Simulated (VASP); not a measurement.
Set up this calculation in VASP 6.6.1, as the native input.

- Task: relaxation of cell and atoms
- Functional: PBE
- Potentials or basis: VASP PAW PBE potentials, release 64 (Dy_3, Be, O), 4f in core
- Cutoff: 600 eV
- k mesh: 12 × 12 × 12
- Occupations: gaussian, width 0.1 eV
- Spin: no spin polarisation
- Dipole correction: no
- Further INCAR settings: ALGO = Normal; EDIFF = 1e-07; IBRION = 2; EDIFFG = -0.01; NSW = 100; ISIF = 3

The structure of Dy2Be3O lies in POSCAR:

```
Dy2Be3O
1.0
    1.9334193997      1.1162602109      6.8207220730
   -1.9334193997      1.1162602109      6.8207220730
    0.0000000000     -2.2325204218      6.8207220730
Dy Be O
2 3 1
Direct
    0.3980806459      0.3980806459      0.3980806459
    0.6019193541      0.6019193541      0.6019193541
    0.0000000000      0.0000000000      0.5000000000
    0.0000000000      0.5000000000      0.0000000000
    0.5000000000      0.0000000000      0.0000000000
    0.0000000000      0.0000000000      0.0000000000
```

The cell was generated, and may not be a known phase.

These files were run (other wordings do the same):

INCAR

```
SYSTEM = Dy2Be3O
ALGO     = Normal         ! electronic algorithm
EDIFF    = 1E-7           ! SCF threshold, eV
EDIFFG   = -0.01          ! ionic threshold
ENCUT    = 600            ! plane-wave cutoff, eV
GGA      = PE             ! functional
GGA_COMPAT= .False.      
IBRION   = 2              ! ionic algorithm
ISIF     = 3              ! what is computed and relaxed
ISMEAR   = 0              ! smearing method
LASPH    = .True.         ! aspherical terms in the spheres
LCHARG   = .False.        ! write CHGCAR
LMAXMIX  = 6              ! l up to which the mixer works
LREAL    = .False.        ! projectors in reciprocal space
LWAVE    = .False.        ! write WAVECAR
NELM     = 200            ! most SCF steps
NELMIN   = 4            
NSW      = 100            ! ionic steps
PREC     = Accurate       ! precision mode
SIGMA    = 0.1            ! smearing width, eV
```

KPOINTS

```
k-points
0
Gamma
  12 12 12
  0 0 0
```

Potentials or basis: VASP PAW PBE potentials, release 64 (Dy_3, Be, O), 4f in core.

Command:

```console
$ cat potpaw_PBE.64/Dy_3/POTCAR potpaw_PBE.64/Be/POTCAR potpaw_PBE.64/O/POTCAR > POTCAR
$ mpirun -np 1 vasp_std > vasp.out
```

Results of the run:

The relaxed volume is 14.72 Å³/atom and the relaxed cell is a = 7.211 Å, b = 7.211 Å, c = 7.211 Å, α = 31.02°, β = 31.02°, γ = 31.02°. The space group after relaxing (to 0.1 Å) is R-3m (No. 166), the energy gained by relaxing is 0.4 meV/atom and the ionic steps are 3. The pressure after relaxing is 0.0 GPa, the largest force after relaxing is 0.005 eV/Å and the band gap on the k mesh is zero (bands 15 and 16 overlap by 0.54 eV).

Caveat: spin-orbit coupling is left out, which moves the levels of the heavy elements; the 4f electrons are frozen in the core, so they carry no moment and show no levels; the run has no spin polarisation.

Run time: 28 min on 1 thread of Intel(R) Xeon(R) Platinum 8488C (Sapphire Rapids) (shared host), peak memory 0.83 GiB.
